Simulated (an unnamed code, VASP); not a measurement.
## Two plane-wave programs on SnO2

```
Sn O
1.0
     1.61709    0.93363    4.87260
    -1.61709    0.93363    4.87260
     0.00000   -1.86726    4.87260
Sn O
1 2
Direct
  0.50000 0.50000 0.50000
  0.23717 0.23717 0.23717
  0.76283 0.76283 0.76283
```

Change from the starting cell: strain +0.0150 x Voigt [0, 0, 1, 0, 0, 0], atoms carried along.

Alike in both runs: task single point; functional r2SCAN; k mesh 12 × 12 × 12; occupations gaussian, width 0.05 eV; no spin polarisation.

|  | VASP | unnamed code |
| --- | --- | --- |
| version | VASP 6.6.1 | unnamed code |
| potentials or method | VASP PAW PBE potentials, release 64 (Sn_d, O) | scalar-relativistic, plane waves, PAW |
| plane-wave cutoff (eV) | 520 | 500 |
| valence electrons in the cell | 26 | 26 |

The unnamed code gave:

```
gap on the k mesh at the Fermi level (eV)                     : 2.44
least direct gap on the mesh (eV)                             : 2.55
pressure (GPa)                                                : -8.3
traceless stress, the component that is largest in VASP (GPa) : 0.69
rms of the force components (eV/Å)                            : 0.394
```

Problem. What did VASP give for the same quantities?

Solution. gap on the k mesh at the Fermi level (eV): 2.43; least direct gap on the mesh (eV): 2.54; pressure (GPa): -7.4; traceless stress, the component that is largest in VASP (GPa): 0.15; rms of the force components (eV/Å): 0.357.

VASP's potentials were made for PBE, not for r2SCAN. Atom by atom the forces differ by 0.036 eV/Å (rms over components).

How long it took:

|  | VASP | unnamed code |
| --- | --- | --- |
| wall time | not given | 12 s |
| run on | 1 core | 1 thread |
| processor | Intel Xeon 8259CL | Intel Xeon at 2.7 GHz |
| launch command | `mpirun -np 1 vasp_std > vasp.out` | `dft run input.yaml --threads 1 --pin off --max-ram 2560MiB --backend cpu --events-out ev --progress --plain --runs-dir out` |

Each time is that of a single run on a shared host, so it is rough. A run may also have computed things that aren't shown. The unnamed code was a development build.
